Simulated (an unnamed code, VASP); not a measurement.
GaP in VASP and in the unnamed code

```
CELL_PARAMETERS angstrom
2.75256 2.75256 0.00000
-2.75256 2.75256 0.00000
0.17517 0.17517 5.50512
ATOMIC_POSITIONS crystal
Ga 0.99586 0.00000 0.00023
Ga 0.49586 0.50000 0.50023
P 0.50414 0.00000 0.74977
P 0.00414 0.50000 0.24977
```

Change from the starting cell: shear of c along a, cell held, atoms relaxed: +4.5 %.

Alike in both runs: functional PBE; k mesh 8 × 8 × 6; occupations gaussian, width 0.02 eV; no spin polarisation.

The unnamed code relaxed the structure, and its values are those at the end. VASP's run is a single point on that final structure, the one shown.

|  | VASP | unnamed code |
| --- | --- | --- |
| version | VASP 6.6.1 | unnamed code |
| potentials or method | VASP PAW PBE potentials, release 64 (Ga_d, P), cutoff 520 eV | scalar-relativistic, plane waves, PAW |
| valence electrons in the cell | 36 | 36 |

|  | VASP | unnamed code | unnamed code less VASP |
| --- | --- | --- | --- |
| gap on the k mesh at the Fermi level (eV) | 1.11 | 1.12 | +0.004 |
| least direct gap on the mesh (eV) | 1.36 | 1.36 | +0.004 |
| pressure (GPa) | 0.1 | 0.1 | -0.02 |

The unnamed code's warnings: stress scf threshold loose.

Cost of the runs:

- unnamed code: 58 s of wall time on 1 thread of an Arm Neoverse V2, started by `dft run input.yaml --threads 1 --pin off --max-ram 2560MiB --backend cpu --events-out ev --progress --plain --runs-dir out`.

Each run was timed once on a host shared with other jobs, which can slow it. The unnamed code's time covers its whole relaxation, of 3 steps. The unnamed code was a development build.
